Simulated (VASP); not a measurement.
**MgI2: single point with PBEsol**

MgI2:

```
Mg I
1.0
     0.00000    3.75572    3.75572
     3.75572    0.00000    3.75572
     3.75572    3.75572    0.00000
Mg I
1 2
Direct
  0.00000 0.00000 0.00000
  0.25000 0.25000 0.25000
  0.75000 0.75000 0.75000
```

```yaml
Program: VASP 6.6.1
Task: single point
Functional: PBEsol
Potentials_or_basis: VASP PAW PBE potentials, release 64 (Mg, I)
Cutoff: 600 eV
k_mesh: 6 × 6 × 6
Occupations: gaussian, width 0.01 eV
Spin: no spin polarisation
Dipole_correction: no
Further_INCAR_settings: ALGO = Normal; EDIFF = 1e-06; NBANDS = 15
```

The pressure is -1.2 GPa and the band gap on the k mesh is 0.55 eV (least direct gap 1.02 eV).

Levels at points of the mesh, in eV from the valence-band top:
```tsv
k point	band 4	band 5	band 6	band 7	band 8	band 9	band 10	band 11	band 12	band 13
(0.00, 0.00, 0.00)	-2.98	-2.98	-1.12	-1.12	-1.12	0.55	3.03	3.03	3.03	5.08
(0.50, 0.00, 0.00)	-2.57	-2.53	-2.53	-2.28	-2.28	2.66	5.01	5.01	5.84	6.52
(0.50, 0.50, 0.00)	-3.78	-3.78	-0.50	-0.50	0.00	1.02	3.99	6.38	6.38	6.38
```

Wall time 21 s on 1 thread of Intel Xeon 8481C (shared host), peak memory 0.26 GiB.

Caveat: the structure was generated, so it needn't be the stable form of MgI2; semilocal functionals underestimate gaps, and a narrow one can read as zero; the PAW data sets were made with another functional, which shifts forces and pressure a little; spin-orbit coupling is left out, which moves the levels of the heavy elements. A k mesh can miss the band edges.
